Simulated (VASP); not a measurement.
Si48H20CO: single point with PBE+D4

System: Si48H20CO, a slab with vacuum.

```
Si H O C
1.0
     7.68059    7.68059    0.00000
    -7.68059    7.68059    0.00000
     0.00000    0.00000   23.42765
Si H O C
48 20 1 1
Direct
  0.68402 0.31492 0.41079
  0.81523 0.68720 0.40882
  0.04158 0.95895 0.44352
  0.31345 0.18441 0.40892
  0.96039 0.54018 0.43792
  0.19462 0.80598 0.41806
  0.45851 0.03800 0.43849
  0.53723 0.46315 0.43883
  0.87380 0.38826 0.37715
  0.89178 0.87655 0.37902
  0.12397 0.10846 0.37886
  0.38841 0.37467 0.37642
  0.11183 0.62720 0.37610
  0.37275 0.88822 0.37556
  0.61046 0.12486 0.37770
  0.62541 0.61173 0.37616
  0.99994 0.24834 0.32540
  0.00050 0.75049 0.31240
  0.24961 0.99993 0.31213
  0.50051 0.25024 0.31180
  0.24945 0.50003 0.32433
  0.49999 0.75047 0.32407
  0.75135 0.00016 0.32556
  0.74992 0.49988 0.31155
  0.87310 0.12674 0.26500
  0.87703 0.62456 0.25644
  0.12315 0.87689 0.25607
  0.37586 0.12341 0.25640
  0.12604 0.37225 0.26507
  0.37318 0.62663 0.26453
  0.62787 0.87403 0.26501
  0.62397 0.37619 0.25576
  0.75158 0.24842 0.20226
  0.74892 0.75137 0.20250
  0.99562 0.00429 0.20259
  0.24868 0.25120 0.20249
  0.00390 0.49610 0.20288
  0.25098 0.74898 0.20242
  0.50393 0.99614 0.20287
  0.49598 0.50394 0.20254
  0.87500 0.37500 0.14551
  0.87500 0.87500 0.14551
  0.12500 0.12500 0.14551
  0.37500 0.37500 0.14551
  0.12500 0.62500 0.14551
  0.37500 0.87500 0.14551
  0.62500 0.12500 0.14551
  0.62500 0.62500 0.14551
  0.95163 0.29837 0.10671
  0.79837 0.45163 0.10671
  0.95163 0.79837 0.10671
  0.79837 0.95163 0.10671
  0.20163 0.04837 0.10671
  0.04837 0.20163 0.10671
  0.45163 0.29837 0.10671
  0.29837 0.45163 0.10671
  0.20163 0.54837 0.10671
  0.04837 0.70163 0.10671
  0.45163 0.79837 0.10671
  0.29837 0.95163 0.10671
  0.70163 0.04837 0.10671
  0.54837 0.20163 0.10671
  0.70163 0.54837 0.10671
  0.54837 0.70163 0.10671
  0.32644 0.68627 0.48385
  0.12968 0.63133 0.52568
  0.12143 0.79167 0.54449
  0.24049 0.69692 0.57535
  0.26406 0.74993 0.49064
  0.18287 0.71319 0.53778
```

```yaml
Program: VASP 6.6.1
Task: single point
Functional: PBE
Dispersion: D4
Potentials_or_basis: VASP PAW PBE potentials, release 64 (Si, H, O, C)
Cutoff: 520 eV
k_mesh: 1 × 1 × 1
Occupations: gaussian, width 0.03 eV
Spin: no spin polarisation
```

```json
{"Largest force": "0.326 eV/Å", "Dispersion energy per atom": "-0.197 eV"}
```

Forces on the atoms (eV/Å):
```
Si  -0.070 -0.002 -0.120
Si   0.071 -0.005 -0.112
Si  -0.022  0.000 -0.028
Si   0.071  0.004 -0.113
Si  -0.035 -0.001 -0.039
Si   0.003  0.009 -0.011
Si  -0.033  0.001 -0.038
Si   0.033  0.000 -0.039
Si  -0.036 -0.017  0.002
Si   0.014 -0.024 -0.005
Si   0.015  0.024 -0.007
Si   0.037 -0.016  0.005
Si  -0.017 -0.033 -0.013
Si  -0.018  0.034 -0.011
Si  -0.039  0.015  0.003
Si   0.037  0.016  0.005
Si   0.003 -0.002 -0.004
Si  -0.016 -0.031  0.022
Si  -0.016  0.034  0.023
Si   0.001  0.002  0.064
Si   0.002 -0.001 -0.002
Si   0.002  0.001 -0.002
Si   0.004  0.001 -0.005
Si   0.001 -0.002  0.065
Si   0.001  0.000  0.003
Si  -0.003 -0.001  0.015
Si  -0.002  0.000  0.005
Si  -0.003  0.001  0.015
Si  -0.002  0.001  0.003
Si   0.001  0.000  0.004
Si   0.000 -0.001  0.004
Si   0.001 -0.001  0.011
Si   0.002  0.000  0.018
Si  -0.002  0.000  0.017
Si   0.003  0.000  0.014
Si  -0.002  0.001  0.017
Si   0.000  0.001  0.017
Si   0.003  0.000  0.017
Si   0.000  0.000  0.017
Si   0.001  0.001  0.016
Si   0.313  0.017 -0.042
Si  -0.318 -0.003 -0.066
Si  -0.317  0.002 -0.052
Si  -0.321 -0.020 -0.053
Si   0.321 -0.020 -0.031
Si   0.318  0.018 -0.025
Si   0.314 -0.015 -0.047
Si  -0.317  0.019 -0.041
H   -0.280 -0.013 -0.016
H    0.254  0.022  0.081
H   -0.255  0.034  0.081
H    0.282 -0.031 -0.021
H   -0.255 -0.034  0.081
H    0.281  0.031 -0.021
H   -0.253  0.021  0.081
H    0.289 -0.027 -0.016
H   -0.287  0.030 -0.018
H    0.256 -0.037  0.080
H   -0.286 -0.030 -0.017
H    0.256  0.036  0.080
H   -0.280  0.016 -0.016
H    0.253 -0.022  0.081
H   -0.253 -0.022  0.081
H    0.288  0.030 -0.016
H    0.083  0.029 -0.013
H    0.007 -0.032 -0.001
H   -0.028  0.002  0.013
H    0.014  0.005  0.025
O   -0.028  0.012 -0.049
C   -0.036 -0.028  0.046
```

Levels at points of the mesh, in eV from the Fermi level:
```tsv
k point	band 109	band 110	band 111	band 112	band 113	band 114
(0.00, 0.00, 0.00)	-0.40	-0.23	-0.22	0.26	0.93	1.01
```

Wall time 38 min on 1 thread of Oxide Virtual Turin-like Processor, on a shared host, peak memory 2 GiB.

Caveat: the k points lie up to 0.58 Å⁻¹ apart; there is no dipole correction, which matters where the two faces differ.
